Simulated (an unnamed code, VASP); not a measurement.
# SiGe2: VASP beside the unnamed code

```
Si Ge
1.0
     0.00000    2.50781    4.28471
     0.00000   -2.50781    4.28471
     4.41933    2.50781    0.00000
Si Ge
2 4
Direct
  0.00000 0.00000 0.00000
  0.25000 0.25000 0.50000
  0.66700 0.33300 0.66600
  0.33300 0.66700 0.33400
  0.58300 0.91700 0.83400
  0.91700 0.58300 0.16600
```

Alike in both runs: task single point; functional r2SCAN; k mesh 8 × 8 × 8; occupations fermi-dirac, width 0.0352 eV; no spin polarisation.

|  | VASP | unnamed code |
| --- | --- | --- |
| version | VASP 6.6.1 | unnamed code |
| potentials or method | VASP PAW PBE potentials, release 64 (Si, Ge_d) | PAW plane waves |
| plane-wave cutoff (eV) | 520 | 500 |
| valence electrons in the cell | 64 | 64 |

```csv
,VASP,unnamed code,unnamed code less VASP
pressure (GPa),12.1,12.2,+0.15
"traceless stress, the component that is largest in VASP (GPa)",6.28,6.26,-0.021
rms of the force components (eV/Å),0.101,0.099,-0.0024
```

VASP's potentials were made for PBE, not for r2SCAN. Atom by atom the forces differ by 0.002 eV/Å (rms over components).
